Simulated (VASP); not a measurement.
# Rb2Te2N (Ibam) in VASP: single point with HSE06

Aim: the single point of Rb2Te2N with HSE06.

Program: VASP 6.6.1. These are calculated values, not measurements. Logs are shortened: lines on timing, memory, paths and dates and some standing lists are left out, and cuts for length are marked.

### Step 1. The cell of the first run

The structure is orthorhombic, space group Ibam (No. 72). The conventional cell has a = 7.588 Å, b = 14.312 Å, c = 6.974 Å, α = 90.00°, β = 90.00°, γ = 90.00°. Te (site symmetry m) has 2 N at 2.79 Å and 5 Rb at 3.54 to 3.75 Å within 3.8 Å. Within 4.9 Å of Rb (site symmetry m) lie 6 Te at 3.54 to 4.05 Å and 2 N at 3.68 Å and 7 Rb at 4.36 to 4.89 Å. Within 3.7 Å of N (site symmetry 222) lie 4 Te at 2.79 Å and 2 N at 3.49 Å and 4 Rb at 3.68 Å.

### Step 2. Single point, HSE06

POSCAR

```
Rb2Te2N
1.0
    0.0000000000      0.0000000000      6.9738830000
    7.5877630000      0.0000000000      0.0000000000
    3.7938820000      7.1560180000     -3.4869420000
Te Rb N
4 4 2
Direct
    0.8911000000      0.3100000000      0.7822000000
    0.1089000000      0.6900000000      0.2178000000
    0.6089000000      0.0922000000      0.2178000000
    0.3911000000      0.9078000000      0.7822000000
    0.1445000000      0.1835000000      0.2890000000
    0.8555000000      0.8165000000      0.7110000000
    0.3555000000      0.4725000000      0.7110000000
    0.6445000000      0.5275000000      0.2890000000
    0.2500000000      0.0000000000      0.0000000000
    0.7500000000      0.0000000000      0.0000000000
```

INCAR.step1

```
SYSTEM = Rb2Te2N
PREC = Accurate
ENCUT = 520
EDIFF = 1E-5
ISMEAR = -1
SIGMA = 0.1
LREAL = .False.
LASPH = .True.
NELM = 120
ALGO = Normal
ISIF = 2
LWAVE = .True.
GGA = PE
NBANDS = 46
GGA_COMPAT = .False.
KPAR = 2
NCORE = 2
```

INCAR.step2

```
SYSTEM = Rb2Te2N
PREC = Accurate
ENCUT = 520
EDIFF = 1E-6
ISMEAR = -1
SIGMA = 0.1
LREAL = .False.
LASPH = .True.
NELM = 120
ALGO = Normal
ISIF = 2
LWAVE = .False.
LCHARG = .True.
GGA = PE
LHFCALC = .True.
HFSCREEN = 0.2079
PRECFOCK = Fast
LVHAR = .True.
ISTART = 1
NBANDS = 46
GGA_COMPAT = .False.
KPAR = 2
NCORE = 2
```

KPOINTS

```
regular mesh
0
Gamma
  2 2 2
  0 0 0
```

Potentials or basis: VASP PAW PBE potentials, release 64 (Te, Rb_sv, N).

Started as:

```bash
cat potpaw_PBE.64/Te/POTCAR potpaw_PBE.64/Rb_sv/POTCAR potpaw_PBE.64/N/POTCAR > POTCAR
cp INCAR.step1 INCAR
mpirun -np 4 vasp_std > vasp.out
cp INCAR.step2 INCAR
mpirun -np 4 vasp_std > vasp.out
```

OUTCAR:

```text
SYSTEM = Rb2Te2N
   PREC = Accurate
   ENCUT = 520
   EDIFF = 1E-6
   ISMEAR = -1
   LREAL = .False.
   LASPH = .True.
   NELM = 120
   ISIF = 2
   GGA = PE
   LHFCALC = .True.
   HFSCREEN = 0.2079
   PRECFOCK = Fast
   ISTART = 1

 ion  position               nearest neighbor table
   1  0.891  0.310  0.782-   8 3.54   6 3.61   7 3.65   7 3.65   5 3.75   6 4.05
   2  0.109  0.690  0.218-   7 3.54   5 3.61   8 3.65   8 3.65   6 3.75   5 4.05
   3  0.609  0.092  0.218-   6 3.54   8 3.61   5 3.65   5 3.65   7 3.75   8 4.05
   4  0.391  0.908  0.782-   5 3.54   7 3.61   6 3.65   6 3.65   8 3.75   7 4.05
   5  0.145  0.184  0.289-   4 3.54   2 3.61   3 3.65   3 3.65  10 3.68   9 3.68   1 3.75   2 4.05
                             8 4.36   8 4.36   6 4.76   6 4.76   7 4.85   7 4.85   6 4.89   7 5.41
   6  0.855  0.816  0.711-   3 3.54   1 3.61   4 3.65   4 3.65   9 3.68  10 3.68   2 3.75   1 4.05
                             7 4.36   7 4.36   5 4.76   5 4.76   8 4.85   8 4.85   5 4.89   8 5.41
   7  0.355  0.472  0.711-   2 3.54   4 3.61   1 3.65   1 3.65  10 3.68   9 3.68   3 3.75   4 4.05
                             6 4.36   6 4.36   8 4.76   8 4.76   5 4.85   5 4.85   8 4.89   5 5.41
   8  0.645  0.528  0.289-   1 3.54   3 3.61   2 3.65   2 3.65   9 3.68  10 3.68   4 3.75   3 4.05
                             5 4.36   5 4.36   7 4.76   7 4.76   6 4.85   6 4.85   7 4.89   6 5.41
   9  0.250  0.000  0.000-   8 3.68   7 3.68   6 3.68   5 3.68
  10  0.750  0.000  0.000-   7 3.68   8 3.68   5 3.68   6 3.68

  LATTYP: Found a body centered orthorhombic cell.
 ALAT       =     6.9738830000
 B/A-ratio  =     1.0880255662
 C/A-ratio  =     2.0522334544

  Lattice vectors:

 A1 = (   3.7938810000,  -7.1560180000,   3.4869420000)
 A2 = (  -3.7938820000,  -7.1560180000,  -3.4869410000)
 A3 = (   3.7938820000,   7.1560180000,  -3.4869420000)

Analysis of symmetry for initial positions (statically):
=====================================================================
 Subroutine PRICEL returns:
 Original cell was already a primitive cell.

 Routine SETGRP: Setting up the symmetry group for a
 body centered orthorhombic supercell.

 Subroutine GETGRP returns: Found  8 space group operations
 (whereof  4 operations were pure point group operations)
 out of a pool of  8 trial point group operations.

The static configuration has the point symmetry C_2h.
 The point group associated with its full space group is D_2h.

Analysis of symmetry for dynamics (positions and initial velocities):
=====================================================================
 Subroutine PRICEL returns:
 Original cell was already a primitive cell.

 Routine SETGRP: Setting up the symmetry group for a
 body centered orthorhombic supercell.

 Subroutine GETGRP returns: Found  8 space group operations
 (whereof  4 operations were pure point group operations)
 out of a pool of  8 trial point group operations.

The dynamic configuration has the point symmetry C_2h.
 The point group associated with its full space group is D_2h.

 Subroutine INISYM returns: Found  8 space group operations
 (whereof  4 operations are pure point group operations),
 and found     1 'primitive' translations

----------------------------------------------------------------------------------------

                                     Primitive cell

  volume of cell :     378.6691

  direct lattice vectors                    reciprocal lattice vectors
     0.000000000  0.000000000  6.973883000     0.000000000  0.069871271  0.143392139
     7.587763000  0.000000000  0.000000000     0.131791148 -0.069871270  0.000000000
     3.793882000  7.156018000 -3.486942000     0.000000000  0.139742522  0.000000000

  length of vectors
     6.973883000  7.587763000  8.818214034     0.159509561  0.149167360  0.139742522

  position of ions in fractional coordinates (direct lattice)
     0.891100000  0.310000000  0.782200000
     0.108900000  0.690000000  0.217800000
     0.608900000  0.092200000  0.217800000
     0.391100000  0.907800000  0.782200000
     0.144500000  0.183500000  0.289000000
     0.855500000  0.816500000  0.711000000
     0.355500000  0.472500000  0.711000000
     0.644500000  0.527500000  0.289000000
     0.250000000  0.000000000  0.000000000
     0.750000000  0.000000000  0.000000000

  ion indices of the primitive-cell ions
   primitive index   ion index
                 1           1
[... 23 lines left out ...]
     0.000000000  0.069871261  0.000000000     0.000000000  0.000000000  0.500000000

  Length of vectors
     0.079754780  0.074583680  0.069871261

  Shift w.r.t. Gamma in fractional coordinates (k-lattice)
     0.000000000  0.000000000  0.000000000

 Subroutine IBZKPT returns following result:
 ===========================================

 Found      5 irreducible k-points:

 Following reciprocal coordinates:
            Coordinates               Weight
  0.000000  0.000000  0.000000      1.000000
  0.500000  0.000000  0.000000      2.000000
  0.000000  0.500000  0.000000      2.000000
  0.500000  0.500000  0.000000      2.000000
  0.000000  0.000000  0.500000      1.000000
   k-points           NKPTS =      5   k-points in BZ     NKDIM =      8   number of bands    NBANDS=     46
   number of dos      NEDOS =    301   number of ions     NIONS =     10
   total plane-waves  NPLWV = 211680
   dimension x,y,z NGX =    54 NGY =   56 NGZ =   70
   dimension x,y,z NGXF=   108 NGYF=  112 NGZF=  140
   ions per type =               4   4   2
   NGX,Y,Z   is equivalent  to a cutoff of  12.87, 12.27, 13.20 a.u.
   NGXF,Y,Z  is equivalent  to a cutoff of  25.75, 24.54, 26.39 a.u.
 SYSTEM =  Rb2Te2N
   PREC   = accura    normal or accurate (medium, high low for compatibility)
   ISTART =      1    job   : 0-new  1-cont  2-samecut
   ICHARG =      0    charge: 1-file 2-atom 10-const
   ISPIN  =      1    spin polarized calculation?
   LNONCOLLINEAR =      F non collinear calculations
   LSORBIT =      F    spin-orbit coupling
   LASPH  =      T    aspherical Exc in radial PAW
   ENCUT  =  520.0 eV  38.22 Ry    6.18 a.u.  12.97 14.11 16.40*2*pi/ulx,y,z
   NELM   =    120;   NELMIN=  2; NELMDL=  0     # of ELM steps
   EDIFF  = 0.1E-05   stopping-criterion for ELM
   LREAL  =      F    real-space projection
   EDIFFG = 0.1E-04   stopping-criterion for IOM
   NSW    =      0    number of steps for IOM
   IBRION =     -1    ionic relax: 0-MD 1-quasi-New 2-CG
   NFREE  =      0    steps in history (QN), initial steepest desc. (CG)
   ISIF   =      2    stress and relaxation
   ISYM   =      3    0-nonsym 1-usesym 2-fastsym
   POTIM  = 0.5000    time-step for ionic-motion
   TEBEG  =    0.0;   TEEND  =   0.0 temperature during run
   PSTRESS=    0.0 pullay stress
   NELECT =      70.0000    total number of electrons
   NUPDOWN=      -1.0000    fix difference up-down
   EMIN   =  10.00;   EMAX   =-10.00  energy-range for DOS
   EFERMI =   0.00;   METHOD = LEGACY
   ISMEAR =    -1;   SIGMA  =   0.10  broadening in eV -4-tet -1-fermi 0-gaus
   EFERMI_NEDOS =   21; number of points for ismear=-14 and -15
   IALGO  =     38    algorithm
   IMIX   =      1    mixing-type and parameters
     AMIX     =   0.40;   BMIX     =  1.00
     AMIX_MAG =   1.60;   BMIX_MAG =  1.00
  volume/ion in A,a.u.               =      37.87       255.54
  Fermi-wavevector in a.u.,A,eV,Ry     =   0.932583  1.762327 11.833141  0.869711
  Thomas-Fermi vector in A             =   2.059196
   LORBIT       =      0    0 simple, 1 ext, 2 COOP (PROOUT), +10 PAW based schemes
   GGA     = PE    functional components
   LHFCALC =     T    Hartree Fock is set to
   PRECFOCK=fast      Normal, Fast or Accurate (Low or Medium for compatibility)
   ENCUT4O =  -1.0   cutoff for four orbital integrals eV
   NKREDX  =     1    reduce k-point grid by
   NKREDY  =     1    reduce k-point grid by
   NKREDZ  =     1    reduce k-point grid by
   AEXX    =    0.2500 exact exchange contribution
   HFSCREEN=    0.2079 screening length (either q_TF or 0.3 A-1)
   HFSCREENC=   0.2079 screening length for correlation (either q_TF or 0.3 A-1)
   ENCUTFOCK=  -1.0 apply spherical cutoff to Coloumb kernel
   IVDW    =     0    specifies the selected vdW correction
   LEPSILON=     F    determine dielectric tensor
   LRPA    =     F    only Hartree local field effects (RPA)
 non-spin polarized calculation
  energy-cutoff  :      520.00
  volume of cell :      378.67
 maximum number of plane-waves:     10212
 NGX is ok and might be reduce to    54

 number of electron      70.0000001 magnetization

 Free energy of the ion-electron system (eV)
  ---------------------------------------------------
  ext. energy  EPLUGINS =         0.00000000
  ---------------------------------------------------
  free energy    TOTEN  =       -35.44728543 eV

  energy without entropy =      -35.24990344  energy(sigma->0) =      -35.34859443

 E-fermi :   1.9351     XC(G=0):  -6.4669

 val. band max:        1.9208563276   @ k =   0.5000   0.5000   0.0000
 cond. band min:       1.9804557691   @ k =   0.5000   0.0000   0.0000
 fundamental gap:      0.0595994415
 Fermi energy:         1.9350925181

 k-point     1 :       0.0000    0.0000    0.0000
  band No.  band energies     occupation
      1     -27.7682      2.00000
      2     -27.7591      2.00000
      3     -27.7528      2.00000
      4     -27.7513      2.00000
      5     -13.6403      2.00000
      6     -13.0445      2.00000
[... 234 lines left out ...]
     45       6.4087      0.00000
     46       6.4437      0.00000

------------------------ aborting loop because EDIFF is reached ----------------------------------------

  FORCE on cell =-STRESS in cart. coord.  units (eV):
  Direction    XX          YY          ZZ          XY          YZ          ZX
  --------------------------------------------------------------------------------------
  -------------------------------------------------------------------------------------
  Total       -8.1518188     -6.8113871     -9.5252731     -0.0000005      0.0000005      0.0000000
  in kB      -34.4909583    -28.8194912    -40.3021467     -0.0000020      0.0000020      0.0000000
  external PRESSURE =     -34.5375321 kB  Pullay stress =       0.0000000 kB

 VOLUME and BASIS-vectors are now :
 -----------------------------------------------------------------------------
  energy-cutoff  :      520.00
  volume of cell :      378.67
      direct lattice vectors                 reciprocal lattice vectors
     0.000000000  0.000000000  6.973883000     0.000000000  0.069871271  0.143392139
     7.587763000  0.000000000  0.000000000     0.131791148 -0.069871270  0.000000000
     3.793882000  7.156018000 -3.486942000     0.000000000  0.139742522  0.000000000

 POSITION                                       TOTAL-FORCE (eV/Angst)
 -----------------------------------------------------------------------------------
      5.31978      5.59744      3.48694        -1.547060      1.467545     -0.000000
      6.06186      1.55858     -0.00000         1.547060     -1.467545      0.000000
      1.52590      1.55858      3.48694        -1.547060     -1.467545      0.000000
      9.85575      5.59744     -0.00000         1.547060      1.467545     -0.000000
      2.48879      2.06809     -0.00000        -0.340231     -0.383980      0.000000
      8.89286      5.08793      3.48694         0.340231      0.383980     -0.000000
      6.28267      5.08793     -0.00000        -0.340231      0.383980     -0.000000
      5.09898      2.06809      3.48694         0.340231     -0.383980      0.000000
      0.00000      0.00000      1.74347        -0.000000      0.000000     -0.000000
      0.00000      0.00000      5.23041        -0.000000     -0.000000     -0.000000
 -----------------------------------------------------------------------------------
    total drift:                                0.000000     -0.000001      0.000001

  FREE ENERGIE OF THE ION-ELECTRON SYSTEM (eV)
  ---------------------------------------------------
  free  energy   TOTEN  =       -35.4472854269 eV

  energy  without entropy=      -35.2499034405  energy(sigma->0) =      -35.34859443
```

Wall time 7.8 min (4 MPI ranks of AMD EPYC 7R13 (Zen 3), shared host); peak memory 0.45 GiB.

Results:

```yaml
Free_energy: -35.4473 eV
Pressure: -3.5 GPa
Largest_force: 2.132 eV/Å
Band_gap_on_the_k_mesh: zero (bands 35 and 36 overlap by 0.06 eV)
```

Forces in eV/Å, atoms in the order of the input:
```
Te  -1.547  1.468  0.000
Te   1.547 -1.468  0.000
Te  -1.547 -1.468  0.000
Te   1.547  1.468  0.000
Rb  -0.340 -0.384  0.000
Rb   0.340  0.384  0.000
Rb  -0.340  0.384  0.000
Rb   0.340 -0.384  0.000
N    0.000  0.000  0.000
N    0.000  0.000  0.000
```

Levels at points of the mesh, in eV from the Fermi level:
```
           k point  band 32  band 33  band 34  band 35  band 36  band 37  band 38  band 39
(0.00, 0.00, 0.00)    -1.72    -1.66    -1.56    -0.31     0.25     0.31     0.39     0.62
(0.50, 0.00, 0.00)    -1.86    -1.70    -1.70     0.05     0.05     0.53     0.53     0.57
(0.00, 0.50, 0.00)    -1.77    -1.76    -1.48    -0.35     0.28     0.36     0.54     0.58
(0.50, 0.50, 0.00)    -2.07    -1.71    -1.71    -0.01    -0.01     0.51     0.51     0.61
(0.00, 0.00, 0.50)    -1.69    -1.60    -1.38    -0.43     0.41     0.47     0.58     0.59
```

Caveat: the k points lie up to 0.50 Å⁻¹ apart; the PAW data sets were made with another functional, which shifts forces and pressure a little; spin-orbit coupling is left out, which moves the levels of the heavy elements.

The gap in the log of VASP goes by the Fermi energy; the results here count the filled bands.